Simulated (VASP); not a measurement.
# Fe (Im-3m) in VASP: notebook, part 3 of 3

VASP 6.6.1.

### Step 7. Single point, PBE

This run uses another cell than the first one, of 11.14 Å³/atom, 1.039 times its volume.

File INCAR:

```
PREC = Accurate
ENCUT = 520
EDIFF = 1E-6
ISMEAR = -1
SIGMA = 0.06122561905347299
LREAL = False
LASPH = True
NELM = 80
ALGO = Normal
ISIF = 2
LWAVE = False
LCHARG = True
GGA = PE
LELF = True
LVHAR = True
NBANDS = 10
```

File KPOINTS:

```
regular mesh
0
Gamma
  55 55 55
```

File POSCAR:

```
Fe
1.0
   -1.4068040794      1.4068040794      1.4068040794
    1.4068040794     -1.4068040794      1.4068040794
    1.4068040794      1.4068040794     -1.4068040794
Fe
1
Direct
    0.0000000000      0.0000000000      0.0000000000
```

Potentials or basis: VASP PAW PBE potentials, release 64 (Fe).

On the command line:

```bash
$ cat potpaw_PBE.64/Fe/POTCAR > POTCAR
$ mpirun -np 1 vasp_std > vasp.out
```

OUTCAR:

```text
PREC = Accurate
   ENCUT = 520
   EDIFF = 1E-6
   ISMEAR = -1
   LREAL = False
   LASPH = True
   NELM = 80
   ISIF = 2
   GGA = PE

 ion  position               nearest neighbor table
   1  0.000  0.000  0.000-

  LATTYP: Found a body centered cubic cell.
 ALAT       =     2.8136081588

  Lattice vectors:

 A1 = (  -1.4068040794,   1.4068040794,   1.4068040794)
 A2 = (   1.4068040794,  -1.4068040794,   1.4068040794)
 A3 = (   1.4068040794,   1.4068040794,  -1.4068040794)

Analysis of symmetry for initial positions (statically):
=====================================================================
 Subroutine PRICEL returns:
 Original cell was already a primitive cell.

 Routine SETGRP: Setting up the symmetry group for a
 body centered cubic supercell.

 Subroutine GETGRP returns: Found 48 space group operations
 (whereof 48 operations were pure point group operations)
 out of a pool of 48 trial point group operations.

The static configuration has the point symmetry O_h .

Analysis of symmetry for dynamics (positions and initial velocities):
=====================================================================
 Subroutine PRICEL returns:
 Original cell was already a primitive cell.

 Routine SETGRP: Setting up the symmetry group for a
 body centered cubic supercell.

 Subroutine GETGRP returns: Found 48 space group operations
 (whereof 48 operations were pure point group operations)
 out of a pool of 48 trial point group operations.

The dynamic configuration has the point symmetry O_h .

 Subroutine INISYM returns: Found 48 space group operations
 (whereof 48 operations are pure point group operations),
 and found     1 'primitive' translations

----------------------------------------------------------------------------------------

                                     Primitive cell

  volume of cell :      11.1368

  direct lattice vectors                    reciprocal lattice vectors
    -1.406804079  1.406804079  1.406804079     0.000000000  0.355415518  0.355415518
     1.406804079 -1.406804079  1.406804079     0.355415518  0.000000000  0.355415518
     1.406804079  1.406804079 -1.406804079     0.355415518  0.355415518  0.000000000

  length of vectors
     2.436656142  2.436656142  2.436656142     0.502633445  0.502633445  0.502633445

  position of ions in fractional coordinates (direct lattice)
     0.000000000  0.000000000  0.000000000

  ion indices of the primitive-cell ions
   primitive index   ion index
                 1           1

----------------------------------------------------------------------------------------

 KPOINTS: regular mesh

Automatic generation of k-mesh.
 Grid dimensions read from file:
 generate k-points for:   55   55   55

 Generating k-lattice:

  Cartesian coordinates                     Fractional coordinates (reciprocal lattice)
     0.000000000  0.006462100  0.006462100     0.018181818  0.000000000  0.000000000
     0.006462100  0.000000000  0.006462100     0.000000000  0.018181818  0.000000000
     0.006462100  0.006462100  0.000000000     0.000000000  0.000000000  0.018181818

  Length of vectors
     0.009138790  0.009138790  0.009138790

  Shift w.r.t. Gamma in fractional coordinates (k-lattice)
     0.000000000  0.000000000  0.000000000

 Subroutine IBZKPT returns following result:
 ===========================================

 Found   4060 irreducible k-points:

 Following reciprocal coordinates:
            Coordinates               Weight
  0.000000  0.000000  0.000000      1.000000
  0.018182  0.000000  0.000000     12.000000
  0.036364  0.000000  0.000000     12.000000
  0.054545  0.000000  0.000000     12.000000
  0.072727  0.000000  0.000000     12.000000
  0.090909  0.000000  0.000000     12.000000
[... 16 lines left out ...]
  0.400000  0.000000  0.000000     12.000000
  0.418182  0.000000  0.000000     12.000000
 [... further k-points ...]
   k-points           NKPTS =   4060   k-points in BZ     NKDIM =   4060   number of bands    NBANDS=     10
   number of dos      NEDOS =    301   number of ions     NIONS =      1
   total plane-waves  NPLWV =   5832
   dimension x,y,z NGX =    18 NGY =   18 NGZ =   18
   dimension x,y,z NGXF=    36 NGYF=   36 NGZF=   36
   ions per type =               1
   NGX,Y,Z   is equivalent  to a cutoff of  12.28, 12.28, 12.28 a.u.
   NGXF,Y,Z  is equivalent  to a cutoff of  24.56, 24.56, 24.56 a.u.
 SYSTEM =  unknown system
   PREC   = accura    normal or accurate (medium, high low for compatibility)
   ISTART =      0    job   : 0-new  1-cont  2-samecut
   ICHARG =      2    charge: 1-file 2-atom 10-const
   ISPIN  =      1    spin polarized calculation?
   LNONCOLLINEAR =      F non collinear calculations
   LSORBIT =      F    spin-orbit coupling
   LASPH  =      T    aspherical Exc in radial PAW
   ENCUT  =  520.0 eV  38.22 Ry    6.18 a.u.   4.53  4.53  4.53*2*pi/ulx,y,z
   NELM   =     80;   NELMIN=  2; NELMDL= -5     # of ELM steps
   EDIFF  = 0.1E-05   stopping-criterion for ELM
   LREAL  =      F    real-space projection
   EDIFFG = 0.1E-04   stopping-criterion for IOM
   NSW    =      0    number of steps for IOM
   IBRION =     -1    ionic relax: 0-MD 1-quasi-New 2-CG
   NFREE  =      0    steps in history (QN), initial steepest desc. (CG)
   ISIF   =      2    stress and relaxation
   ISYM   =      2    0-nonsym 1-usesym 2-fastsym
   POTIM  = 0.5000    time-step for ionic-motion
   TEBEG  =    0.0;   TEEND  =   0.0 temperature during run
   PSTRESS=    0.0 pullay stress
   NELECT =       8.0000    total number of electrons
   NUPDOWN=      -1.0000    fix difference up-down
   EMIN   =  10.00;   EMAX   =-10.00  energy-range for DOS
   EFERMI =   0.00;   METHOD = LEGACY
   ISMEAR =    -1;   SIGMA  =   0.06  broadening in eV -4-tet -1-fermi 0-gaus
   EFERMI_NEDOS =   21; number of points for ismear=-14 and -15
   IALGO  =     38    algorithm
   IMIX   =      4    mixing-type and parameters
     AMIX     =   0.40;   BMIX     =  1.00
     AMIX_MAG =   1.60;   BMIX_MAG =  1.00
  volume/ion in A,a.u.               =      11.14        75.15
  Fermi-wavevector in a.u.,A,eV,Ry     =   1.466171  2.770661 29.247854  2.149657
  Thomas-Fermi vector in A             =   2.581940
   LORBIT       =      0    0 simple, 1 ext, 2 COOP (PROOUT), +10 PAW based schemes
   GGA     = PE    functional components
   LHFCALC =     F    Hartree Fock is set to
   AEXX    =    0.0000 exact exchange contribution
   IVDW    =     0    specifies the selected vdW correction
   LEPSILON=     F    determine dielectric tensor
   LRPA    =     F    only Hartree local field effects (RPA)
 non-spin polarized calculation
  energy-cutoff  :      520.00
  volume of cell :       11.14
 maximum number of plane-waves:       321
   NGX =  9   NGY =  9   NGZ =  9

 number of electron       8.0000008 magnetization

 Free energy of the ion-electron system (eV)
  ---------------------------------------------------
  ext. energy  EPLUGINS =         0.00000000
  ---------------------------------------------------
  free energy    TOTEN  =        -7.75407518 eV

  energy without entropy =       -7.70924328  energy(sigma->0) =       -7.73165923

 E-fermi :   6.0804     XC(G=0): -13.2747

 val. band max:        6.0803826051   @ k =   0.3818   0.1455   0.0545
 cond. band min:       6.0804446362   @ k =   0.2545   0.2182   0.0727
 fundamental gap:      0.0000620312
 Fermi energy:         6.0803946527

 k-point     1 :       0.0000    0.0000    0.0000
  band No.  band energies     occupation
      1      -2.4552      2.00000
      2       4.4388      2.00000
      3       4.4388      2.00000
      4       4.4388      2.00000
      5       6.0416      1.30648
      6       6.0416      1.30646
      7      31.1402      0.00000
      8      31.1402      0.00000
      9      31.1402      0.00000
     10      36.5118      0.00000

 k-point     2 :       0.0182    0.0000    0.0000
  band No.  band energies     occupation
      1      -2.4412      2.00000
      2       4.4346      2.00000
      3       4.4384      2.00000
      4       4.4466      2.00000
      5       6.0371      1.33989
      6       6.0419      1.30413
      7      31.0467      0.00000
      8      31.1235      0.00000
      9      31.1327      0.00000
     10      36.4442      0.00000
[... 274 lines left out ...]
 k-point    24 :       0.4182    0.0000    0.0000
  band No.  band energies     occupation
      1       1.4736      2.00000
      2       3.3213      2.00000
      3       5.6641      1.99777
      4       6.0679      1.10152
      5       6.2417      0.13381
      6       7.0923      0.00000
      7      15.4492      0.00000
      8      24.9173      0.00000
      9      27.3116      0.00000
     10      30.0259      0.00000

 [... further k-points ...]
[... 5 lines left out ...]
  --------------------------------------------------------------------------------------
  -------------------------------------------------------------------------------------
  Total       -0.9718725     -0.9718725     -0.9718725      0.0000000     -0.0000000     -0.0000000
  in kB     -139.8166964   -139.8166964   -139.8166964      0.0000000     -0.0000000     -0.0000000
  external PRESSURE =    -139.8166964 kB  Pullay stress =       0.0000000 kB

 VOLUME and BASIS-vectors are now :
 -----------------------------------------------------------------------------
  energy-cutoff  :      520.00
  volume of cell :       11.14
      direct lattice vectors                 reciprocal lattice vectors
    -1.406804079  1.406804079  1.406804079     0.000000000  0.355415518  0.355415518
     1.406804079 -1.406804079  1.406804079     0.355415518  0.000000000  0.355415518
     1.406804079  1.406804079 -1.406804079     0.355415518  0.355415518  0.000000000

 POSITION                                       TOTAL-FORCE (eV/Angst)
 -----------------------------------------------------------------------------------
      0.00000      0.00000      0.00000         0.000000     -0.000000      0.000000
 -----------------------------------------------------------------------------------
    total drift:                                0.000000     -0.000000      0.000000

  FREE ENERGIE OF THE ION-ELECTRON SYSTEM (eV)
  ---------------------------------------------------
  free  energy   TOTEN  =        -7.7540751808 eV

  energy  without entropy=       -7.7092432849  energy(sigma->0) =       -7.73165923
```

OSZICAR:

```text
N       E                     dE             d eps       ncg     rms          rms(c)
DAV:   1     0.168705017549E+02    0.16871E+02   -0.43725E+03 85538   0.104E+03
DAV:   2    -0.873355164002E+01   -0.25604E+02   -0.24372E+02 81880   0.131E+02
DAV:   3    -0.925575618938E+01   -0.52220E+00   -0.51740E+00 90278   0.235E+01
DAV:   4    -0.925795729743E+01   -0.22011E-02   -0.22007E-02 87532   0.141E+00
DAV:   5    -0.925797352958E+01   -0.16232E-04   -0.16232E-04 88590   0.117E-01    0.112E+01
DAV:   6    -0.789576531637E+01    0.13622E+01   -0.13141E+01 88118   0.554E+01    0.257E+00
DAV:   7    -0.777161694854E+01    0.12415E+00   -0.93189E-01 89012   0.139E+01    0.870E-01
DAV:   8    -0.775752479481E+01    0.14092E-01   -0.16441E-02122110   0.133E+00    0.316E-01
DAV:   9    -0.775406863861E+01    0.34562E-02   -0.20394E-03 96326   0.334E-01    0.599E-02
DAV:  10    -0.775408142703E+01   -0.12788E-04   -0.85249E-06 89488   0.263E-02    0.347E-02
DAV:  11    -0.775407517172E+01    0.62553E-05   -0.54276E-07 50378   0.572E-03    0.130E-03
DAV:  12    -0.775407518082E+01   -0.91086E-08   -0.24340E-08 42226   0.226E-03
   1 F= -.77540752E+01 E0= -.77316592E+01  d E =-.448319E-01
```

stdout:

```text
POSCAR found type information on POSCAR Fe
 POSCAR found :  1 types and       1 ions
 scaLAPACK will be used
 LDA part: xc-table for (Slater+PW92), standard interpolation
 POSCAR, INCAR and KPOINTS ok, starting setup
 FFT: planning ... GRIDC
 FFT: planning ... GRID_SOFT
 FFT: planning ... GRID
 WAVECAR not read
 entering main loop
```

Run time: 8.5 min. Hardware: 1 thread of Oxide Virtual Turin-like, shared host; peak memory 0.53 GiB.

Results:

| Quantity | Value |
| --- | --- |
| Free energy | -7.7541 eV |
| Pressure | -14.0 GPa |
| Band gap on the k mesh | zero (band 4 reaches 7.02 eV, above the bottom of band 5 at 5.04 eV) |

Caveat: the run has no spin polarisation. Spin polarisation is off, so any magnetic state and its effect on volume and gap are missing.

### Step 8. The runs side by side

```tsv
cell	k mesh	gap on the mesh (eV)	pressure (GPa)
a = 2.406 Å, angles 109.5°, 1 atom	28 × 28 × 28	none	-5.6
a = 2.374 Å, angles 109.5°, 1 atom	55 × 55 × 55	none	5.0
a = 2.390 Å, angles 109.5°, 1 atom	55 × 55 × 55	none	-0.6
a = 2.406 Å, angles 109.5°, 1 atom	55 × 55 × 55	none	-5.6
a = 2.421 Å, angles 109.5°, 1 atom	55 × 55 × 55	none	-10.0
a = 2.437 Å, angles 109.5°, 1 atom	55 × 55 × 55	none	-14.0
```

Alike in all rows: task single point; level PBE; potentials or basis VASP PAW PBE potentials, release 64 (Fe); no spin polarisation; cutoff (eV) 520; smearing fermi-dirac 0.0612256 eV.

Caveats: the run has no spin polarisation.

Total energies depend on the potentials used, so only differences within one code and one set of settings carry meaning.
